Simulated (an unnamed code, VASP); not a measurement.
Two plane-wave programs on Ta3N

```xyz
4
Lattice="3.2405 0.0000 0.0000 -1.6203 2.8064 0.0000 0.0000 0.0000 7.4499" Properties=species:S:1:pos:R:3 pbc="T T T"
Ta    0.0000    0.0000    3.7250
Ta    0.0000    1.8709    1.2858
Ta    1.6203    0.9355    6.1642
N     0.0000    0.0000    0.0000
```

Alike in both runs: task single point; functional PBEsol; k mesh 18 × 18 × 8; no spin polarisation.

```csv
,VASP,unnamed code
version,VASP 6.6.1,unnamed code
potentials or method,"VASP PAW PBE potentials, release 64 (Ta_pv, N)","scalar-relativistic, plane waves, PAW"
plane-wave cutoff (eV),600,420
occupations,tetrahedron,tetrahedron-uncorrected
valence electrons in the cell,38,44
```

|  | VASP | unnamed code | unnamed code less VASP |
| --- | --- | --- | --- |
| gap on the k mesh at the Fermi level (eV) | none | none | - |
| rms of the force components (eV/Å) | 0.449 | 0.463 | +0.0145 |

VASP's potentials were made for PBE, not for PBEsol. Atom by atom the forces differ by 0.015 eV/Å (rms over components). A gap of «none» marks a metal or a gap that the smearing closes. VASP's potentials hold 38 valence electrons a cell and the unnamed code's 44, so a difference there can come from the potentials and not from the codes. The unnamed code's warnings: band table not solved further.

Neither program's run includes spin-orbit coupling.

Cost of the runs:

- unnamed code: 13 s of wall time on 2 threads of an Intel Xeon at 2.7 GHz, started by `dft run input.yaml --threads 2 --pin off --max-ram 5120MiB --backend cpu --events-out ev --progress --plain --runs-dir out`.

Each time is that of a single run on a shared host, so it is rough. A time includes anything else that the run computed. The unnamed code was a development build.
